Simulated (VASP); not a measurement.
Input of a VASP 6.6.1 run:

The input INCAR:

```
SYSTEM = Ba2SeS
PREC     = Accurate       ! precision mode
ENCUT    = 500            ! plane-wave cutoff, eV
EDIFF    = 1E-6           ! SCF threshold, eV
ISMEAR   = 0              ! smearing method
SIGMA    = 0.01           ! smearing width, eV
LREAL    = .False.        ! projectors in reciprocal space
LASPH    = .True.         ! aspherical terms in the spheres
NELM     = 120            ! most SCF steps
ALGO     = Normal         ! electronic algorithm
ISIF     = 2              ! what is computed and relaxed
LWAVE    = .False.        ! write WAVECAR
LCHARG   = .False.        ! write CHGCAR
GGA      = PS             ! functional
NBANDS   = 24             ! bands
GGA_COMPAT= .False.
```

KPOINTS

```
regular mesh
0
Gamma
  4 4 2
  0 0 0
```

POSCAR

```
Ba2SeS
1.0
    4.6244860777      0.0000000000      0.0000000000
    0.0000000000      4.6244860777      0.0000000000
    0.0000000000      0.0000000000      6.5412104341
S Ba Se
1 2 1
Direct
    0.0000000000      0.0000000000      0.0000000000
    0.0000000000      0.0000000000      0.5000000000
    0.5000000000      0.5000000000      0.0000000000
    0.5000000000      0.5000000000      0.5000000000
```

Potentials or basis: VASP PAW PBE potentials, release 64 (S, Ba_sv, Se).

Launch:

```sh
$ cat potpaw_PBE.64/S/POTCAR potpaw_PBE.64/Ba_sv/POTCAR potpaw_PBE.64/Se/POTCAR > POTCAR
$ mpirun -np 1 vasp_std > vasp.out
```

Q: Estimate the band gap on the k mesh.

A: 1.88 eV.

Q: Predict the pressure.

A: -0.9 GPa.

Stress tensor (GPa, compression positive):
```
-1.23  0.00  0.00
 0.00 -1.23  0.00
 0.00  0.00 -0.36
```

Caveat: the k points lie up to 0.48 Å⁻¹ apart; the PAW data sets were made with another functional, which shifts forces and pressure a little; spin-orbit coupling is left out, which moves the levels of the heavy elements. A k mesh can miss the band edges.

Run time: the PBEsol single point behind this (4 atoms in its input) took 42 s of wall time on one MPI rank of Intel Xeon (Emerald Rapids). The host was shared, so the time is rough.
